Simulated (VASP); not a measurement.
Here is a VASP 6.6.1 calculation.

File INCAR:

```
SYSTEM = LaAs
ALGO = Normal
DIPOL = 0.5 0.5 0.500
EDIFF = 1E-6
ENCUT = 400
GGA = PE
GGA_COMPAT = .False.
IDIPOL = 3
ISIF = 2
ISMEAR = -4
IVDW = 12
LASPH = .True.
LCHARG = .False.
LDIPOL = .True.
LMAXMIX = 6
LREAL = .False.
LWAVE = .False.
NBANDS = 15
NELM = 200
NELMDL = -8
PREC = Accurate
SIGMA = 0.02
```

Contents of KPOINTS:

```
k-points
0
Gamma
  6 6 1
  0 0 0
```

Contents of POSCAR:

```
LaAs
1.0
    4.9379815799      0.0000000000      0.0000000000
   -2.4689907899      4.2764174916      0.0000000000
    0.0000000000      0.0000000000     28.0000000000
La As
1 1
Direct
    0.3333333333      0.6666666667      0.5000298332
    0.6666666667      0.3333333333      0.4999701668
```

Potentials or basis: VASP PAW PBE potentials, release 64 (La, As).

Command:

```sh
$ cat potpaw_PBE.64/La/POTCAR potpaw_PBE.64/As/POTCAR > POTCAR
$ mpirun -np 1 vasp_std > vasp.out
```

(1) Estimate the band gap on the k mesh.

(2) Estimate the dispersion energy per atom.

## Answers

(1) 1.23 eV (least direct gap 1.58 eV).

(2) -0.123 eV.

Caveat: spin-orbit coupling is left out, which moves the levels of the heavy elements.

Time and hardware: the PBE+D3(BJ) single point behind this (2 atoms in its input) needed 2.5 min (wall time) on one MPI rank of Intel Xeon 8481C. The host was shared, so the time is rough.
